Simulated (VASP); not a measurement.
A run of VASP 6.6.1 is set up as follows.

File INCAR:

```
PREC = Accurate ; ENCUT = 400
EDIFF = 1E-6 ; ISMEAR = 0
SIGMA = 0.1 ; LREAL = False
LASPH = True ; NELM = 120
ALGO = Normal ; ISIF = 2
LWAVE = False ; LCHARG = False
LDIPOL = True ; IDIPOL = 3
DIPOL = 0.5 0.5 0.365 ; GGA = PE
NBANDS = 26 ; GGA_COMPAT = False
NELMDL = -8
```

The input KPOINTS:

```
regular mesh
0
Gamma
  9 9 1
```

File POSCAR:

```
Zr3H
1.0
    3.0956614539      0.0000000000      0.0000000000
   -1.0318871513      2.9186176084      0.0000000000
    0.0000000000      0.0000000000     21.8321902890
Zr H
3 1
Direct
    0.5000000000      0.5000000000      0.1832156988
    0.0000000000      0.0000000000      0.2941678493
    0.5000000000      0.5000000000      0.4045489789
    0.8333333333      0.8333333333      0.5790619320
```

Potentials or basis: VASP PAW PBE potentials, release 64 (Zr_sv, H).

Command:

```bash
$ cat potpaw_PBE.64/Zr_sv/POTCAR potpaw_PBE.64/H/POTCAR > POTCAR
$ mpirun -np 1 vasp_std > vasp.out
```

(1) Predict the largest force.

(2) What does it give for the band gap on the k mesh?

Answers

(1) 0.544 eV/Å.

(2) zero (an odd number of electrons rules out a gap without spin polarisation).

Time and hardware: the PBE single point behind this (4 atoms in its input) took 2.2 min (wall time) on one MPI rank of Intel Xeon (Emerald Rapids). The host was shared, so the time is rough.
